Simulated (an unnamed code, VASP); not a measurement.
## CuSb2: VASP beside the unnamed code

```
CELL_PARAMETERS angstrom
3.97156 0.02740 -0.00551
-1.96205 3.53584 0.01784
-0.00677 0.02143 4.86090
ATOMIC_POSITIONS crystal
Cu 0.99458 0.08611 0.00405
Sb 0.35762 0.63984 0.29391
Sb 0.64781 0.27406 0.70204
```

Change from the starting cell: all atoms moved at random (sigma 0.15 Å), cell strained at random (1 %).

Alike in both runs: task single point; functional PBE; k mesh 10 × 10 × 8; occupations gaussian, width 0.05 eV; no spin polarisation.

|  | VASP | unnamed code |
| --- | --- | --- |
| version | VASP 6.6.1 | unnamed code |
| potentials or method | VASP PAW PBE potentials, release 64 (Cu, Sb), cutoff 520 eV | scalar-relativistic, plane waves, PAW |
| valence electrons in the cell | 21 | 49 |

VASP gave:

```
gap on the k mesh at the Fermi level (eV)                     : none
pressure (GPa)                                                : 4.8
traceless stress, the component that is largest in VASP (GPa) : 4.42
rms of the force components (eV/Å)                            : 0.891
```

Question: Which values does the unnamed code return?

Answer: gap on the k mesh at the Fermi level (eV): none; pressure (GPa): 4.8; traceless stress, the component that is largest in VASP (GPa): 4.46; rms of the force components (eV/Å): 0.896.

Atom by atom the forces differ by 0.008 eV/Å (rms over components). A gap of «none» marks a metal or a gap that the smearing closes. VASP's potentials hold 21 valence electrons a cell and the unnamed code's 49, so a difference there can come from the potentials and not from the codes.

Spin-orbit coupling is off throughout.

Time and hardware:

- unnamed code: 31 s of wall time on 2 threads of an Arm Neoverse V2, started by `dft run input.yaml --threads 2 --pin off --max-ram 2662MiB --backend cpu --events-out ev --progress --plain --runs-dir out`.

Each run was timed once on a host shared with other jobs, which can slow it. A run may also have computed things that aren't shown. The unnamed code was a development build. These times show the scale of the cost.
